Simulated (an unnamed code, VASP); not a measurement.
## Two plane-wave programs on Cr

The input POSCAR:

```
Cr
1.0
   -1.4149597590      1.4149597590      1.4149597590
    1.4149597590     -1.4149597590      1.4149597590
    1.4149597590      1.4149597590     -1.4149597590
Cr
1
Direct
    0.0000000000      0.0000000000      0.0000000000
```

Contents of INCAR.step1:

```
SYSTEM = Cr
PREC     = Accurate       ! precision mode
ENCUT    = 550            ! plane-wave cutoff, eV
ISMEAR   = -1             ! smearing method
SIGMA    = 0.1            ! smearing width, eV
LREAL    = .FALSE.        ! projectors in reciprocal space
LASPH    = .TRUE.         ! aspherical terms in the spheres
NELM     = 120            ! most SCF steps
NBANDS   = 12             ! bands
GGA      = PE             ! functional
ALGO     = Normal         ! electronic algorithm
EDIFF    = 1E-5           ! SCF threshold, eV
LWAVE    = .TRUE.         ! write WAVECAR
LCHARG   = .FALSE.        ! write CHGCAR
GGA_COMPAT= .FALSE.
```

The input INCAR.step2:

```
SYSTEM = Cr
PREC     = Accurate       ! precision mode
ENCUT    = 550            ! plane-wave cutoff, eV
EDIFF    = 1E-6           ! SCF threshold, eV
ISMEAR   = -1             ! smearing method
SIGMA    = 0.1            ! smearing width, eV
LREAL    = .FALSE.        ! projectors in reciprocal space
LASPH    = .TRUE.         ! aspherical terms in the spheres
NELM     = 120            ! most SCF steps
ALGO     = Normal         ! electronic algorithm
ISIF     = 2              ! what is computed and relaxed
LWAVE    = .FALSE.        ! write WAVECAR
LCHARG   = .FALSE.        ! write CHGCAR
METAGGA  = R2SCAN         ! meta-GGA
LMIXTAU  = .TRUE.       
NBANDS   = 12             ! bands
ISTART   = 1            
GGA_COMPAT= .FALSE.
```

Contents of KPOINTS:

```
regular mesh
0
G
  15 15 15
  0 0 0
```

Input for the unnamed code:

```yaml
crystal:
  lattice:
    - [-1.414959759, 1.414959759, 1.414959759]
    - [1.414959759, -1.414959759, 1.414959759]
    - [1.414959759, 1.414959759, -1.414959759]
  atoms:
    - { symbol: Cr, position: [0.0, 0.0, 0.0] }
hamiltonian:
  xc: r2scan
  pseudopotentials:
    kind: paw
    paw:
      Cr: "pseudopotentials/Cr.paw"
basis:
  ecutwfc: 500
  fft_grid_basis: typed
kpoints:
  mp_grid: { grid: [15, 15, 15], shift: [0, 0, 0] }
magnetization:
  spin_polarized: false
scf:
  occupations: { method: fermi_dirac, width: 0.1 }
  lower_state_search: "off"
output:
  stress: true
```

Alike in both runs: task single point; functional r2SCAN; k mesh 15 × 15 × 15; occupations fermi-dirac, width 0.1 eV; no spin polarisation.

|  | VASP | unnamed code |
| --- | --- | --- |
| version | VASP 6.6.1 | unnamed code |
| potentials or method | VASP PAW PBE potentials, release 64 (Cr_pv) | plane waves (500 eV) with PAW, scalar-relativistic |
| plane-wave cutoff (eV) | 550 | 500 |
| valence electrons in the cell | 12 | 14 |

VASP gave:

```
pressure (GPa) : 0.6
```

Question: What did the unnamed code give for the same quantities?

Answer: Pressure (GPa): 0.0.

VASP's potentials were made for PBE, not for r2SCAN. VASP's potentials hold 12 valence electrons a cell and the unnamed code's 14, so a difference there can come from the potentials and not from the codes.

Run times:

|  | unnamed code | VASP |
| --- | --- | --- |
| wall time | 1.4 s | not given |
| run on | 2 threads | 1 core |
| processor | Arm Neoverse V1 | Intel Xeon 8259CL |
| launch command | `dft run input.yaml --threads 2 --pin off --max-ram 5120MiB --backend cpu --events-out ev --progress --plain --runs-dir out` | `mpirun -np 1 vasp_std > vasp.out` |

Each run was timed once on a host shared with other jobs, which can slow it. A time includes anything else that the run computed. The unnamed code was a development build.
